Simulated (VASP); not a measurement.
# GaSb (I-4m2) in VASP: a series of runs

Runs on GaSb. Level: PBE. Tasks: single point.

Program: VASP 6.6.1. These are calculated values, not measurements. Logs are shortened: lines on timing, memory, paths and dates and some standing lists are left out, and cuts for length are marked.

**1. The cell of the first run**

Symmetry: I-4m2, No. 119, tetragonal system. Conventional cell: a = 4.350 Å, b = 4.350 Å, c = 6.267 Å, α = 90.00°, β = 90.00°, γ = 90.00°. Within 3.5 Å of Ga (site symmetry -4m2) lie 4 Sb at 2.68 Å. Sb (site symmetry -4m2) has 4 Ga at 2.68 Å within 3.5 Å.

**2. Single point, PBE (strained cell)**

INCAR reads:

```
SYSTEM = GaSb
ALGO = Normal
EDIFF = 1E-6
ENCUT = 500
GGA = PE
GGA_COMPAT = .FALSE.
ISIF = 2
ISMEAR = 0
LASPH = .TRUE.
LCHARG = .FALSE.
LREAL = .FALSE.
LWAVE = .FALSE.
NBANDS = 16
NELM = 120
PREC = Accurate
SIGMA = 0.1
```

KPOINTS reads:

```
k-points
0
G
  10 10 10
  0 0 0
```

POSCAR reads:

```
GaSb
1.0
    0.0000000000      3.0757123652      3.1335752314
    3.0757123652      0.0000000000      3.1335752314
    3.0757123652      3.0757123652      0.0000000000
Ga Sb
1 1
Direct
    0.0000000000      0.0000000000      0.0000000000
    0.2500000000      0.2500000000      0.2500000000
```

Potentials or basis: VASP PAW PBE potentials, release 64 (Ga_d, Sb).

Run with:

```sh
$ cat potpaw_PBE.64/Ga_d/POTCAR potpaw_PBE.64/Sb/POTCAR > POTCAR
$ mpirun -np 1 vasp_std > vasp.out
```

OUTCAR:

```text
SYSTEM = GaSb
   EDIFF = 1E-6
   ENCUT = 500
   GGA = PE
   ISIF = 2
   ISMEAR = 0
   LASPH = .TRUE.
   LREAL = .FALSE.
   NELM = 120
   PREC = Accurate

 ion  position               nearest neighbor table
   1  0.000  0.000  0.000-   2 2.68   2 2.68   2 2.68   2 2.68
   2  0.250  0.250  0.250-   1 2.68   1 2.68   1 2.68   1 2.68

  LATTYP: Found a body centered tetragonal cell.
 ALAT       =     4.3497141408
 C/A-ratio  =     1.4408189274

  Lattice vectors:

 A1 = (  -3.0757123652,   0.0000000000,   3.1335752314)
 A2 = (   3.0757123652,   0.0000000000,   3.1335752314)
 A3 = (   0.0000000000,   3.0757123652,  -3.1335752314)

Analysis of symmetry for initial positions (statically):
=====================================================================
 Subroutine PRICEL returns:
 Original cell was already a primitive cell.

 Routine SETGRP: Setting up the symmetry group for a
 body centered tetragonal supercell.

 Subroutine GETGRP returns: Found  8 space group operations
 (whereof  8 operations were pure point group operations)
 out of a pool of 16 trial point group operations.

The static configuration has the point symmetry D_2d.

Analysis of symmetry for dynamics (positions and initial velocities):
=====================================================================
 Subroutine PRICEL returns:
 Original cell was already a primitive cell.

 Routine SETGRP: Setting up the symmetry group for a
 body centered tetragonal supercell.

 Subroutine GETGRP returns: Found  8 space group operations
 (whereof  8 operations were pure point group operations)
 out of a pool of 16 trial point group operations.

The dynamic configuration has the point symmetry D_2d.

 Subroutine INISYM returns: Found  8 space group operations
 (whereof  8 operations are pure point group operations),
 and found     1 'primitive' translations

----------------------------------------------------------------------------------------

                                     Primitive cell

  volume of cell :      59.2873

  direct lattice vectors                    reciprocal lattice vectors
     0.000000000  3.075712365  3.133575231    -0.162563966  0.162563966  0.159562150
     3.075712365  0.000000000  3.133575231     0.162563966 -0.162563966  0.159562150
     3.075712365  3.075712365  0.000000000     0.162563966  0.162563966 -0.159562150

  length of vectors
     4.390820001  4.390820001  4.349714141     0.279846682  0.279846682  0.279846682

  position of ions in fractional coordinates (direct lattice)
     0.000000000  0.000000000  0.000000000
     0.250000000  0.250000000  0.250000000

  ion indices of the primitive-cell ions
   primitive index   ion index
                 1           1
                 2           2

----------------------------------------------------------------------------------------

 KPOINTS: k-points

Automatic generation of k-mesh.
 Grid dimensions read from file:
 generate k-points for:   10   10   10

 Generating k-lattice:

  Cartesian coordinates                     Fractional coordinates (reciprocal lattice)
    -0.016256397  0.016256397  0.015956215     0.100000000 -0.000000000  0.000000000
     0.016256397 -0.016256397  0.015956215    -0.000000000  0.100000000  0.000000000
     0.016256397  0.016256397 -0.015956215     0.000000000  0.000000000  0.100000000

  Length of vectors
     0.027984668  0.027984668  0.027984668

  Shift w.r.t. Gamma in fractional coordinates (k-lattice)
     0.000000000  0.000000000  0.000000000

 Subroutine IBZKPT returns following result:
 ===========================================

 Found    102 irreducible k-points:

 Following reciprocal coordinates:
            Coordinates               Weight
  0.000000  0.000000  0.000000      1.000000
  0.100000  0.000000  0.000000      8.000000
  0.200000  0.000000  0.000000      8.000000
  0.300000 -0.000000  0.000000      8.000000
  0.400000 -0.000000  0.000000      8.000000
  0.500000  0.000000  0.000000      4.000000
[... 16 lines left out ...]
  0.300000  0.300000  0.000000      2.000000
  0.400000  0.300000  0.000000      8.000000
 [... further k-points ...]
   k-points           NKPTS =    102   k-points in BZ     NKDIM =    102   number of bands    NBANDS=     16
   number of dos      NEDOS =    301   number of ions     NIONS =      2
   total plane-waves  NPLWV =  32768
   dimension x,y,z NGX =    32 NGY =   32 NGZ =   32
   dimension x,y,z NGXF=    64 NGYF=   64 NGZF=   64
   ions per type =               1   1
   NGX,Y,Z   is equivalent  to a cutoff of  12.12, 12.12, 12.23 a.u.
   NGXF,Y,Z  is equivalent  to a cutoff of  24.23, 24.23, 24.46 a.u.
 SYSTEM =  GaSb
   PREC   = accura    normal or accurate (medium, high low for compatibility)
   ISTART =      0    job   : 0-new  1-cont  2-samecut
   ICHARG =      2    charge: 1-file 2-atom 10-const
   ISPIN  =      1    spin polarized calculation?
   LNONCOLLINEAR =      F non collinear calculations
   LSORBIT =      F    spin-orbit coupling
   LASPH  =      T    aspherical Exc in radial PAW
   ENCUT  =  500.0 eV  36.75 Ry    6.06 a.u.   8.01  8.01  7.93*2*pi/ulx,y,z
   NELM   =    120;   NELMIN=  2; NELMDL= -5     # of ELM steps
   EDIFF  = 0.1E-05   stopping-criterion for ELM
   LREAL  =      F    real-space projection
   EDIFFG = 0.1E-04   stopping-criterion for IOM
   NSW    =      0    number of steps for IOM
   IBRION =     -1    ionic relax: 0-MD 1-quasi-New 2-CG
   NFREE  =      0    steps in history (QN), initial steepest desc. (CG)
   ISIF   =      2    stress and relaxation
   ISYM   =      2    0-nonsym 1-usesym 2-fastsym
   POTIM  = 0.5000    time-step for ionic-motion
   TEBEG  =    0.0;   TEEND  =   0.0 temperature during run
   PSTRESS=    0.0 pullay stress
   NELECT =      18.0000    total number of electrons
   NUPDOWN=      -1.0000    fix difference up-down
   EMIN   =  10.00;   EMAX   =-10.00  energy-range for DOS
   EFERMI =   0.00;   METHOD = LEGACY
   ISMEAR =     0;   SIGMA  =   0.10  broadening in eV -4-tet -1-fermi 0-gaus
   EFERMI_NEDOS =   21; number of points for ismear=-14 and -15
   IALGO  =     38    algorithm
   IMIX   =      4    mixing-type and parameters
     AMIX     =   0.40;   BMIX     =  1.00
     AMIX_MAG =   1.60;   BMIX_MAG =  1.00
  volume/ion in A,a.u.               =      29.64       200.05
  Fermi-wavevector in a.u.,A,eV,Ry     =   1.100302  2.079269 16.472084  1.210664
  Thomas-Fermi vector in A             =   2.236711
   LORBIT       =      0    0 simple, 1 ext, 2 COOP (PROOUT), +10 PAW based schemes
   GGA     = PE    functional components
   LHFCALC =     F    Hartree Fock is set to
   AEXX    =    0.0000 exact exchange contribution
   IVDW    =     0    specifies the selected vdW correction
   LEPSILON=     F    determine dielectric tensor
   LRPA    =     F    only Hartree local field effects (RPA)
 non-spin polarized calculation
 Gauss-broadening in eV      SIGMA  =   0.10
  energy-cutoff  :      500.00
  volume of cell :       59.29
 maximum number of plane-waves:      1526
   NGX = 17   NGY = 17   NGZ = 15

 number of electron      18.0000005 magnetization

 Free energy of the ion-electron system (eV)
  ---------------------------------------------------
  ext. energy  EPLUGINS =         0.00000000
  ---------------------------------------------------
  free energy    TOTEN  =        -7.36832836 eV

  energy without entropy =       -7.36816647  energy(sigma->0) =       -7.36824741

 E-fermi :   4.5667     XC(G=0):  -8.9376

 val. band max:        4.5543460874   @ k =   0.0000   0.0000   0.0000
 cond. band min:       4.8474917764   @ k =   0.5000   0.0000   0.0000
 fundamental gap:      0.2931456890
 Fermi energy:         4.5667473335

 k-point     1 :       0.0000    0.0000    0.0000
  band No.  band energies     occupation
      1     -10.4510      2.00000
      2     -10.4484      2.00000
      3     -10.4484      2.00000
      4     -10.4060      2.00000
      5     -10.4035      2.00000
      6      -6.7192      2.00000
[... 8 lines left out ...]
     15      12.8858      0.00000
     16      13.1953      0.00000

 k-point     2 :       0.1000    0.0000    0.0000
  band No.  band energies     occupation
      1     -10.4520      2.00000
      2     -10.4486      2.00000
      3     -10.4473      2.00000
      4     -10.4061      2.00000
      5     -10.4036      2.00000
      6      -6.6209      2.00000
[... 8 lines left out ...]
     15      12.3183      0.00000
     16      12.5580      0.00000

 k-point     3 :       0.2000    0.0000    0.0000
  band No.  band energies     occupation
      1     -10.4577      2.00000
      2     -10.4464      2.00000
      3     -10.4448      2.00000
      4     -10.4064      2.00000
      5     -10.4037      2.00000
      6      -6.3351      2.00000
[... 8 lines left out ...]
     15      11.9789      0.00000
     16      12.0975      0.00000

 k-point     4 :       0.3000   -0.0000    0.0000
  band No.  band energies     occupation
      1     -10.4649      2.00000
      2     -10.4435      2.00000
      3     -10.4418      2.00000
      4     -10.4064      2.00000
      5     -10.4035      2.00000
      6      -5.8992      2.00000
[... 8 lines left out ...]
     15      12.3172      0.00000
     16      12.3231      0.00000
[... 324 lines left out ...]
 k-point    22 :      -0.2000    0.2000    0.0000
  band No.  band energies     occupation
      1     -10.4678      2.00000
      2     -10.4409      2.00000
      3     -10.4407      2.00000
      4     -10.4078      2.00000
      5     -10.4032      2.00000
      6      -5.7368      2.00000
[... 8 lines left out ...]
     15      13.1991      0.00000
     16      13.7374      0.00000

 k-point    23 :       0.3000    0.3000    0.0000
  band No.  band energies     occupation
      1     -10.4768      2.00000
      2     -10.4346      2.00000
      3     -10.4346      2.00000
      4     -10.4092      2.00000
      5     -10.4038      2.00000
      6      -5.6134      2.00000
[... 8 lines left out ...]
     15      14.2857      0.00000
     16      14.3010      0.00000

 k-point    24 :       0.4000    0.3000    0.0000
  band No.  band energies     occupation
      1     -10.4810      2.00000
      2     -10.4325      2.00000
      3     -10.4319      2.00000
      4     -10.4101      2.00000
      5     -10.4036      2.00000
      6      -5.2146      2.00000
[... 8 lines left out ...]
     15      14.7176      0.00000
     16      14.7947      0.00000

 [... further k-points ...]

------------------------ aborting loop because EDIFF is reached ----------------------------------------

  FORCE on cell =-STRESS in cart. coord.  units (eV):
  Direction    XX          YY          ZZ          XY          YZ          ZX
  --------------------------------------------------------------------------------------
  -------------------------------------------------------------------------------------
  Total        0.3164445      0.3164445      0.0190514      0.0000000      0.0000000     -0.0000000
  in kB        8.5515852      8.5515852      0.5148444      0.0000000      0.0000000     -0.0000000
  external PRESSURE =       5.8726716 kB  Pullay stress =       0.0000000 kB

 VOLUME and BASIS-vectors are now :
 -----------------------------------------------------------------------------
  energy-cutoff  :      500.00
  volume of cell :       59.29
      direct lattice vectors                 reciprocal lattice vectors
     0.000000000  3.075712365  3.133575231    -0.162563966  0.162563966  0.159562150
     3.075712365  0.000000000  3.133575231     0.162563966 -0.162563966  0.159562150
     3.075712365  3.075712365  0.000000000     0.162563966  0.162563966 -0.159562150

 POSITION                                       TOTAL-FORCE (eV/Angst)
 -----------------------------------------------------------------------------------
      0.00000      0.00000      0.00000        -0.000000     -0.000000      0.000000
      1.53786      1.53786      1.56679         0.000000      0.000000      0.000000
 -----------------------------------------------------------------------------------
    total drift:                                0.000001      0.000001     -0.000000

  FREE ENERGIE OF THE ION-ELECTRON SYSTEM (eV)
  ---------------------------------------------------
  free  energy   TOTEN  =        -7.3683283615 eV

  energy  without entropy=       -7.3681664679  energy(sigma->0) =       -7.36824741
```

Wall time 77 s (1 thread of Intel Xeon 8481C, shared host); peak memory 0.24 GiB.

Results:

```
Free energy            : -7.3683 eV
Pressure               : 0.6 GPa
Band gap on the k mesh : zero (filled and empty bands touch)
```

Stress tensor (GPa, compression positive):
```
0.86 0.00 0.00
0.00 0.86 0.00
0.00 0.00 0.05
```

Caveat: the cell differs from its parent crystal (strained cell); semilocal functionals underestimate gaps, and a narrow one can read as zero; spin-orbit coupling is left out, which moves the levels of the heavy elements.

(Continued in part 2 of 2.)

The gap in the log of VASP goes by the Fermi energy; the results here count the filled bands.